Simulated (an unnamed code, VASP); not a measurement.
## One calculation of TiO2, two programs

```
CELL_PARAMETERS angstrom
4.59685 0.00000 0.00000
0.00000 4.59685 0.00000
0.00000 0.00000 2.95350
ATOMIC_POSITIONS crystal
Ti 0.00000 0.00000 0.00000
Ti 0.50000 0.50000 0.50000
O 0.30464 0.30464 0.00000
O 0.19536 0.80464 0.50000
O 0.69536 0.69536 0.00000
O 0.80464 0.19536 0.50000
```

Alike in both runs: task single point; functional r2SCAN; k mesh 6 × 6 × 8; no spin polarisation.

|  | VASP | unnamed code |
| --- | --- | --- |
| version | VASP 6.6.1 | unnamed code |
| potentials or method | VASP PAW PBE potentials, release 64 (Ti_sv, O) | plane waves, PAW |
| plane-wave cutoff (eV) | 520 | 500 |
| occupations | gaussian, width 0.01 eV | fixed |
| valence electrons in the cell | 48 | 48 |

|  | VASP | unnamed code | unnamed code less VASP |
| --- | --- | --- | --- |
| gap on the k mesh at the Fermi level (eV) | 2.23 | 2.22 | -0.009 |
| pressure (GPa) | 1.3 | 0.0 | -1.26 |
| traceless stress, the component that is largest in VASP (GPa) | 0.49 | 0.02 | -0.466 |
| rms of the force components (eV/Å) | 0.018 | 0.002 | -0.0159 |

VASP's potentials were made for PBE, not for r2SCAN. Atom by atom the forces differ by 0.016 eV/Å (rms over components).

Time and hardware:

- unnamed code: 4.8 s of wall time on 4 threads of an Arm Neoverse V1, started by `dft run input.yaml --threads 4 --pin off --max-ram 5529MiB --backend cpu --events-out ev --progress --plain --runs-dir out`.

Each time is that of a single run on a shared host, so it is rough. A time includes anything else that the run computed. The unnamed code was a development build. These times show the scale of the cost.
